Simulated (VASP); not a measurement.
A run of VASP 6.6.1:

INCAR

```
SYSTEM = NaInH4
PREC = Accurate
ENCUT = 500
EDIFF = 1E-7
ISMEAR = -1
SIGMA = 0.03
LREAL = .False.
LASPH = .True.
NELM = 120
ALGO = Normal
ISIF = 3
LWAVE = .False.
LCHARG = .False.
GGA = PS
IBRION = 2
NSW = 100
EDIFFG = -0.01
GGA_COMPAT = .False.
NELMIN = 4
```

Contents of KPOINTS:

```
regular mesh
0
Gamma
  6 6 6
  0 0 0
```

The input POSCAR:

```
NaInH4
1.0
    0.0000000000      3.4507100600      3.4507100600
    3.4507100600      0.0000000000      3.4507100600
    3.4507100600      3.4507100600      0.0000000000
Na In H
1 1 4
Direct
    0.2500000000      0.2500000000      0.2500000000
    0.0000000000      0.0000000000      0.0000000000
    0.6260209800      0.6260209800      0.6260209800
    0.6260209800      0.6260209800      0.1219370600
    0.6260209800      0.1219370600      0.6260209800
    0.1219370600      0.6260209800      0.6260209800
```

Potentials or basis: VASP PAW PBE potentials, release 64 (Na_pv, In_d, H).

Run with:

```bash
$ cat potpaw_PBE.64/Na_pv/POTCAR potpaw_PBE.64/In_d/POTCAR potpaw_PBE.64/H/POTCAR > POTCAR
$ mpirun -np 1 vasp_std > vasp.out
```

Hardware: 1 thread of Intel(R) Xeon(R) Processor (Emerald Rapids), with other jobs on the host.

Estimate the wall time of this run.

Run time: 2.9 min on 1 thread of Intel(R) Xeon(R) Processor (Emerald Rapids) (shared host), peak memory 0.23 GiB. Counts: scf iterations 101, k points 16, ion steps 12.
